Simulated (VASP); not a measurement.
# AlN (P6_3mc) in VASP: single point with r2SCAN

Aim: the single point of AlN with r2SCAN.

Everything below comes from runs of VASP 6.6.1. Logs are shortened: lines on timing, memory, paths and dates and some standing lists are left out, and cuts for length are marked.

### Step 1. The cell of the first run

The structure is hexagonal, space group P6_3mc (No. 186). The conventional cell has a = 3.114 Å, b = 3.114 Å, c = 4.983 Å, α = 90.00°, β = 90.00°, γ = 120.00°. Al (site symmetry 3m) has 4 N at 1.89 to 1.90 Å within 2.5 Å. Within 2.5 Å of N (site symmetry 3m) lie 4 Al at 1.89 to 1.90 Å.

### Step 2. Single point, r2SCAN

Contents of POSCAR:

```
AlN
1.0
    3.1136062519      0.0000000000      0.0000000000
   -1.5568031260      2.6964621115      0.0000000000
    0.0000000000      0.0000000000      4.9831819781
Al N
2 2
Direct
    0.6666666667      0.3333333333      0.4990053221
    0.3333333333      0.6666666667      0.9990053221
    0.6666666667      0.3333333333      0.8809946779
    0.3333333333      0.6666666667      0.3809946779
```

Contents of INCAR.step1:

```
PREC     = Accurate       # precision mode
ENCUT    = 660            # plane-wave cutoff, eV
ISMEAR   = 0              # smearing method
SIGMA    = 0.02           # smearing width, eV
LREAL    = F              # projectors in reciprocal space
LASPH    = T              # aspherical terms in the spheres
NELM     = 120            # most SCF steps
NBANDS   = 16             # bands
GGA      = PE             # functional
ALGO     = Normal         # electronic algorithm
EDIFF    = 1E-5           # SCF threshold, eV
LWAVE    = T              # write WAVECAR
LCHARG   = F              # write CHGCAR
GGA_COMPAT= F
```

Contents of INCAR.step2:

```
PREC     = Accurate       # precision mode
ENCUT    = 660            # plane-wave cutoff, eV
EDIFF    = 1E-6           # SCF threshold, eV
ISMEAR   = 0              # smearing method
SIGMA    = 0.02           # smearing width, eV
LREAL    = F              # projectors in reciprocal space
LASPH    = T              # aspherical terms in the spheres
NELM     = 120            # most SCF steps
ALGO     = Normal         # electronic algorithm
ISIF     = 2              # what is computed and relaxed
LWAVE    = F              # write WAVECAR
LCHARG   = F              # write CHGCAR
METAGGA  = R2SCAN         # meta-GGA
LMIXTAU  = T            
NBANDS   = 16             # bands
ISTART   = 1            
GGA_COMPAT= F
```

Contents of KPOINTS:

```
Automatic mesh
0
Gamma
  9 9 6
```

Potentials or basis: VASP PAW PBE potentials, release 64 (Al, N).

On the command line:

```console
$ cat potpaw_PBE.64/Al/POTCAR potpaw_PBE.64/N/POTCAR > POTCAR
$ cp INCAR.step1 INCAR
$ mpirun -np 1 vasp_std > vasp.out
$ cp INCAR.step2 INCAR
$ mpirun -np 1 vasp_std > vasp.out
```

OUTCAR:

```text
PREC = Accurate
   ENCUT = 660
   EDIFF = 1E-6
   ISMEAR = 0
   LREAL = F
   LASPH = T
   NELM = 120
   ISIF = 2
   METAGGA = R2SCAN
   ISTART = 1

 ion  position               nearest neighbor table
   1  0.667  0.333  0.499-   4 1.89   4 1.89   4 1.89   3 1.90   2 3.07   2 3.07   2 3.07   2 3.07
                             2 3.07   2 3.07
   2  0.333  0.667  0.999-   3 1.89   3 1.89   3 1.89   4 1.90   1 3.07   1 3.07   1 3.07   1 3.07
                             1 3.07   1 3.07
   3  0.667  0.333  0.881-   2 1.89   2 1.89   2 1.89   1 1.90
   4  0.333  0.667  0.381-   1 1.89   1 1.89   1 1.89   2 1.90

  LATTYP: Found a hexagonal cell.
 ALAT       =     3.1136062519
 C/A-ratio  =     1.6004534854

  Lattice vectors:

 A1 = (   3.1136062519,   0.0000000000,   0.0000000000)
 A2 = (  -1.5568031260,   2.6964621115,   0.0000000000)
 A3 = (   0.0000000000,   0.0000000000,   4.9831819781)

Analysis of symmetry for initial positions (statically):
=====================================================================
 Subroutine PRICEL returns:
 Original cell was already a primitive cell.

 Routine SETGRP: Setting up the symmetry group for a
 hexagonal supercell.

 Subroutine GETGRP returns: Found 12 space group operations
 (whereof  6 operations were pure point group operations)
 out of a pool of 24 trial point group operations.

The static configuration has the point symmetry C_3v.
 The point group associated with its full space group is C_6v.

Analysis of symmetry for dynamics (positions and initial velocities):
=====================================================================
 Subroutine PRICEL returns:
 Original cell was already a primitive cell.

 Routine SETGRP: Setting up the symmetry group for a
 hexagonal supercell.

 Subroutine GETGRP returns: Found 12 space group operations
 (whereof  6 operations were pure point group operations)
 out of a pool of 24 trial point group operations.

The dynamic configuration has the point symmetry C_3v.
 The point group associated with its full space group is C_6v.

 Subroutine INISYM returns: Found 12 space group operations
 (whereof  6 operations are pure point group operations),
 and found     1 'primitive' translations

----------------------------------------------------------------------------------------

                                     Primitive cell

[... 95 lines left out ...]
   LREAL  =      F    real-space projection
   EDIFFG = 0.1E-04   stopping-criterion for IOM
   NSW    =      0    number of steps for IOM
   IBRION =     -1    ionic relax: 0-MD 1-quasi-New 2-CG
   NFREE  =      0    steps in history (QN), initial steepest desc. (CG)
   ISIF   =      2    stress and relaxation
   ISYM   =      2    0-nonsym 1-usesym 2-fastsym
   POTIM  = 0.5000    time-step for ionic-motion
   TEBEG  =    0.0;   TEEND  =   0.0 temperature during run
   PSTRESS=    0.0 pullay stress
   NELECT =      16.0000    total number of electrons
   NUPDOWN=      -1.0000    fix difference up-down
   EMIN   =  10.00;   EMAX   =-10.00  energy-range for DOS
   EFERMI =   0.00;   METHOD = LEGACY
   ISMEAR =     0;   SIGMA  =   0.02  broadening in eV -4-tet -1-fermi 0-gaus
   EFERMI_NEDOS =   21; number of points for ismear=-14 and -15
   IALGO  =     38    algorithm
   IMIX   =      4    mixing-type and parameters
     AMIX     =   0.40;   BMIX     =  1.00
     AMIX_MAG =   1.60;   BMIX_MAG =  1.00
  volume/ion in A,a.u.               =      10.46        70.58
  Fermi-wavevector in a.u.,A,eV,Ry     =   1.188301  2.245564 19.212242  1.412060
  Thomas-Fermi vector in A             =   2.324434
   LORBIT       =      0    0 simple, 1 ext, 2 COOP (PROOUT), +10 PAW based schemes
   METAGGA = R2SCAN    functional components
   LHFCALC =     F    Hartree Fock is set to
   AEXX    =    0.0000 exact exchange contribution
   IVDW    =     0    specifies the selected vdW correction
   LEPSILON=     F    determine dielectric tensor
   LRPA    =     F    only Hartree local field effects (RPA)
 non-spin polarized calculation
 Gauss-broadening in eV      SIGMA  =   0.02
  energy-cutoff  :      660.00
  volume of cell :       41.84
 maximum number of plane-waves:      1641
 NGX is ok and might be reduce to    28

 number of electron      16.0000001 magnetization

 Free energy of the ion-electron system (eV)
  ---------------------------------------------------
  ext. energy  EPLUGINS =         0.00000000
  ---------------------------------------------------
  free energy    TOTEN  =       -38.45315216 eV

  energy without entropy =      -38.45315216  energy(sigma->0) =      -38.45315216

 E-fermi :   5.9574     XC(G=0): -11.3924

 val. band max:        5.8780561350   @ k =   0.0000   0.0000   0.0000
 cond. band min:      10.7385250576   @ k =   0.0000   0.0000   0.0000
 fundamental gap:      4.8604689227
 Fermi energy:         5.9574278635

 k-point     1 :       0.0000    0.0000    0.0000
  band No.  band energies     occupation
      1     -10.0817      2.00000
      2      -7.9711      2.00000
      3      -0.1722      2.00000
      4       4.9771      2.00000
      5       4.9771      2.00000
      6       5.6402      2.00000
[... 433 lines left out ...]
      3       1.1151      2.00000
      4       1.6810      2.00000
      5       1.6810      2.00000
      6       3.1297      2.00000
[... 8 lines left out ...]
     15      19.8744      0.00000
     16      22.0427      0.00000

 [... further k-points ...]

------------------------ aborting loop because EDIFF is reached ----------------------------------------

  FORCE on cell =-STRESS in cart. coord.  units (eV):
  Direction    XX          YY          ZZ          XY          YZ          ZX
  --------------------------------------------------------------------------------------
  -------------------------------------------------------------------------------------
  Total       -0.4221108     -0.4221108     -0.3288078      0.0000000      0.0000000      0.0000000
  in kB      -16.1648722    -16.1648722    -12.5918047      0.0000000      0.0000000      0.0000000
  external PRESSURE =     -14.9738497 kB  Pullay stress =       0.0000000 kB

 VOLUME and BASIS-vectors are now :
 -----------------------------------------------------------------------------
  energy-cutoff  :      660.00
  volume of cell :       41.84
      direct lattice vectors                 reciprocal lattice vectors
     3.113606252  0.000000000  0.000000000     0.321170989  0.185428157  0.000000000
    -1.556803126  2.696462111  0.000000000     0.000000000  0.370856314  0.000000000
     0.000000000  0.000000000  4.983181978     0.000000000  0.000000000  0.200674991

 POSITION                                       TOTAL-FORCE (eV/Angst)
 -----------------------------------------------------------------------------------
      1.55680      0.89882      2.48663         0.000000      0.000000      0.014576
     -0.00000      1.79764      4.97823        -0.000000      0.000000      0.014576
      1.55680      0.89882      4.39016        -0.000000      0.000000     -0.014576
     -0.00000      1.79764      1.89857         0.000000     -0.000000     -0.014576
 -----------------------------------------------------------------------------------
    total drift:                               -0.000000      0.000000      0.016560

  FREE ENERGIE OF THE ION-ELECTRON SYSTEM (eV)
  ---------------------------------------------------
  free  energy   TOTEN  =       -38.4531521632 eV

  energy  without entropy=      -38.4531521632  energy(sigma->0) =      -38.45315216
```

OUTCAR.step1:

```text
PREC = Accurate
   ENCUT = 660
   ISMEAR = 0
   LREAL = F
[... 690 lines left out ...]
      1.55680      0.89882      2.48663         0.000000     -0.000000      0.002827
     -0.00000      1.79764      4.97823         0.000000      0.000000      0.002827
      1.55680      0.89882      4.39016        -0.000000      0.000000     -0.002827
     -0.00000      1.79764      1.89857         0.000000     -0.000000     -0.002827
 -----------------------------------------------------------------------------------
    total drift:                               -0.000000      0.000000      0.000786

  FREE ENERGIE OF THE ION-ELECTRON SYSTEM (eV)
  ---------------------------------------------------
  free  energy   TOTEN  =       -29.7804047150 eV

  energy  without entropy=      -29.7804047150  energy(sigma->0) =      -29.78040472
```

OSZICAR.step1:

```text
N       E                     dE             d eps       ncg     rms          rms(c)
DAV:   1     0.533566051562E+02    0.53357E+02   -0.84266E+03  1536   0.108E+03
DAV:   2    -0.299447810161E+02   -0.83301E+02   -0.75445E+02  2112   0.226E+02
DAV:   3    -0.344938432653E+02   -0.45491E+01   -0.45304E+01  2024   0.568E+01
DAV:   4    -0.345252230155E+02   -0.31380E-01   -0.31378E-01  1856   0.505E+00
DAV:   5    -0.345256332460E+02   -0.41023E-03   -0.41023E-03  2032   0.583E-01    0.122E+01
DAV:   6    -0.297603018514E+02    0.47653E+01   -0.10664E+01  1928   0.259E+01    0.410E+00
DAV:   7    -0.297923139542E+02   -0.32012E-01   -0.74747E-01  1664   0.613E+00    0.293E+00
DAV:   8    -0.297850215972E+02    0.72924E-02   -0.61525E-02  1736   0.254E+00    0.581E-01
DAV:   9    -0.297798762019E+02    0.51454E-02   -0.11474E-02  2096   0.846E-01    0.250E-01
DAV:  10    -0.297805423623E+02   -0.66616E-03   -0.27530E-03  1720   0.343E-01    0.153E-01
DAV:  11    -0.297804008614E+02    0.14150E-03   -0.31981E-04  1800   0.148E-01    0.336E-02
DAV:  12    -0.297804047150E+02   -0.38536E-05   -0.18007E-05  1608   0.328E-02
   1 F= -.29780405E+02 E0= -.29780405E+02  d E =-.435855E-35
```

Run time: 2.5 min. Hardware: 1 thread of Intel Xeon 8481C, shared host; peak memory 0.2 GiB.

Results:

```
Free energy            : -38.4532 eV
Pressure               : -1.5 GPa
Largest force          : 0.015 eV/Å
Band gap on the k mesh : 4.86 eV
```

Forces on the atoms (eV/Å):
```
Al   0.000  0.000  0.015
Al   0.000  0.000  0.015
N    0.000  0.000 -0.015
N    0.000  0.000 -0.015
```

Stress tensor (GPa, compression positive):
```
-1.62  0.00  0.00
 0.00 -1.62  0.00
 0.00  0.00 -1.26
```

Caveat: the PAW data sets were made with another functional, which shifts forces and pressure a little.
